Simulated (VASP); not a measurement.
Crystal: BP.

```
CELL_PARAMETERS angstrom
-3.05641 3.05641 2.52191
3.05641 -3.05641 2.52191
3.05641 3.05641 -2.52191
ATOMIC_POSITIONS crystal
B 0.53859 0.03859 0.20355
B 0.83504 0.33504 0.79645
B 0.03859 0.83504 0.50000
B 0.33504 0.53859 0.50000
P 0.66496 0.46141 0.50000
P 0.96141 0.16496 0.50000
P 0.16496 0.66496 0.20355
P 0.46141 0.96141 0.79645
```

The cell was generated, and may not be a known phase.

- Program: VASP 6.6.1
- Task: relaxation of cell and atoms
- Functional: PBE
- Potentials or basis: VASP PAW PBE potentials, release 64 (B, P)
- Cutoff: 600 eV
- k mesh: 4 × 4 × 4
- Occupations: gaussian, width 0.1 eV
- Spin: no spin polarisation

At the start: pressure 20.4 GPa; volume 11.78 Å³/atom.

Question: Where does the relaxation end?

Answer: Over 8 steps the energy falls by 90.6 meV/atom and the volume is 13.21 Å³/atom (+12.2 %); space group I4cm (No. 108, to 0.1 Å) before and after.

Step by step:
| step | energy change (eV) | largest force (eV/Å) | pressure (GPa) | volume (Å³) |
| --- | --- | --- | --- | --- |
| 1 | 0.0000 | 0.3332 | 20.44 | 94.24 |
| 2 | -0.2492 | 0.6710 | -11.14 | 116.19 |
| 3 | -0.7076 | 0.4312 | 0.17 | 105.51 |
| 4 | -0.7077 | 0.4231 | 0.48 | 105.28 |
| 5 | -0.7162 | 0.3081 | -0.37 | 106.10 |
| 6 | -0.7234 | 0.0726 | -0.06 | 105.77 |
| 7 | -0.7246 | 0.0412 | -0.02 | 105.74 |
| 8 | -0.7248 | 0.0226 | 0.00 | 105.72 |

Final structure:
```
CELL_PARAMETERS angstrom
-3.15039 3.15039 2.66290
3.15039 -3.15039 2.66290
3.15039 3.15039 -2.66290
ATOMIC_POSITIONS crystal
B 0.53876 0.03876 0.20544
B 0.83332 0.33332 0.79456
B 0.03876 0.83332 0.50000
B 0.33332 0.53876 0.50000
P 0.66484 0.46308 0.50000
P 0.96308 0.16484 0.50000
P 0.16484 0.66484 0.20176
P 0.46308 0.96308 0.79824
```

Time and hardware: the PBE cell relaxation behind this (8 atoms in its input) took 3.9 min of wall time on one MPI rank of virtual AMD Turin. Launch command: `mpirun -np 1 vasp_std > vasp.out`. The host was shared, so the time is rough.
